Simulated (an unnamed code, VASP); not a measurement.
**CsPbCl3: VASP beside the unnamed code**

```xyz
5
Lattice="5.6470 0.0000 0.0000 0.0000 5.5630 0.0000 0.0000 0.0000 5.6050" Properties=species:S:1:pos:R:3 pbc="T T T"
Cs    0.0000    0.0000    0.0000
Pb    2.8235    2.7815    2.8025
Cl    0.0000    2.7815    2.8025
Cl    2.8235    0.0000    2.8025
Cl    2.8235    2.7815    0.0000
```

Change from the starting cell: strain +0.0075 x Voigt [1, -1, 0, 0, 0, 0], atoms carried along.

Alike in both runs: task single point; functional PBEsol; k mesh 6 × 6 × 6; occupations gaussian, width 0.05 eV; no spin polarisation.

|  | VASP | unnamed code |
| --- | --- | --- |
| version | VASP 6.6.1 | unnamed code |
| potentials or method | VASP PAW PBE potentials, release 64 (Cs_sv, Pb_d, Cl) | scalar-relativistic, plane waves, PAW |
| plane-wave cutoff (eV) | 520 | 420 |
| valence electrons in the cell | 44 | 44 |

|  | VASP | unnamed code | unnamed code less VASP |
| --- | --- | --- | --- |
| gap on the k mesh at the Fermi level (eV) | 1.75 | 1.74 | -0.006 |
| least direct gap on the mesh (eV) | 1.75 | 1.74 | -0.006 |
| pressure (GPa) | 0.2 | 0.2 | +0.03 |
| traceless stress, the component that is largest in VASP (GPa) | 0.40 | 0.40 | -0.001 |

VASP's potentials were made for PBE, not for PBEsol. The functional is the same, so the differences come from potentials, cutoffs and numerics.

Spin-orbit coupling is off throughout.

Time and hardware:

|  | VASP | unnamed code |
| --- | --- | --- |
| wall time | not given | 18 s |
| run on | 1 core | 1 thread |
| processor | AMD EPYC 9R45 (Zen 5) | Arm Neoverse V1 |
| launch command | `mpirun -np 1 vasp_std > vasp.out` | `dft run input.yaml --threads 1 --pin off --max-ram 2560MiB --backend cpu --events-out ev --progress --plain --runs-dir out` |

Each run was timed once on a shared host, so it is rough. A time includes anything else that the run computed. The unnamed code was a development build.
